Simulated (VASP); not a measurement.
Crystal: Rb.

```
CELL_PARAMETERS angstrom
7.89569 0.00000 0.00000
-3.94784 6.83787 0.00000
0.00000 0.00000 4.84006
ATOMIC_POSITIONS crystal
Rb 0.00000 0.00000 0.00000
Rb 0.33333 0.66667 0.50000
Rb 0.66667 0.33333 0.50000
```

This isn't the form of Rb at room conditions, which is bcc.

* Program: VASP 6.6.1
* Task: relaxation of cell and atoms
* Functional: BLYP
* Potentials or basis: VASP PAW PBE potentials, release 64 (Rb_sv)
* Cutoff: 600 eV
* k mesh: 5 × 5 × 7
* Occupations: fermi-dirac, width 0.1 eV
* Spin: no spin polarisation

At the start: pressure 0.3 GPa; volume 87.10 Å³/atom.

Question: Where does the relaxation end?

Answer: Over 9 steps the energy falls by 8.5 meV/atom and the volume is 96.62 Å³/atom (+10.9 %); space group P6/mmm (No. 191, to 0.1 Å) before and after.

Step by step:
| step | energy change (eV) | largest force (eV/Å) | pressure (GPa) | volume (Å³) |
| --- | --- | --- | --- | --- |
| 1 | 0.0000 | 0.0000 | 0.29 | 261.31 |
| 2 | -0.0099 | 0.0000 | 0.21 | 267.30 |
| 3 | -0.0218 | 0.0000 | 0.10 | 278.79 |
| 4 | -0.0223 | 0.0000 | -0.09 | 302.73 |
| 5 | -0.0255 | 0.0000 | 0.00 | 291.18 |
| 6 | -0.0255 | 0.0000 | 0.00 | 290.56 |
| 7 | -0.0254 | 0.0000 | 0.01 | 288.39 |
| 8 | -0.0255 | 0.0000 | 0.00 | 289.95 |
| 9 | -0.0256 | 0.0000 | 0.01 | 289.86 |

Final structure:
```
Rb
1.0
     8.21894    0.00000    0.00000
    -4.10947    7.11781    0.00000
     0.00000    0.00000    4.95485
Rb
3
Cartesian
  0.0000 0.0000 0.0000
  0.0000 4.7452 2.4774
  4.1095 2.3726 2.4774
```

Caveat: the PAW data sets were made with another functional, which shifts forces and pressure a little.

The BLYP cell relaxation behind this (3 atoms in its input) took 8.6 min (wall time) on one MPI rank of AMD EPYC 9R45 (Zen 5). Launch command: `mpirun -np 1 vasp_std > vasp.out`. The host was shared, so the time is rough.
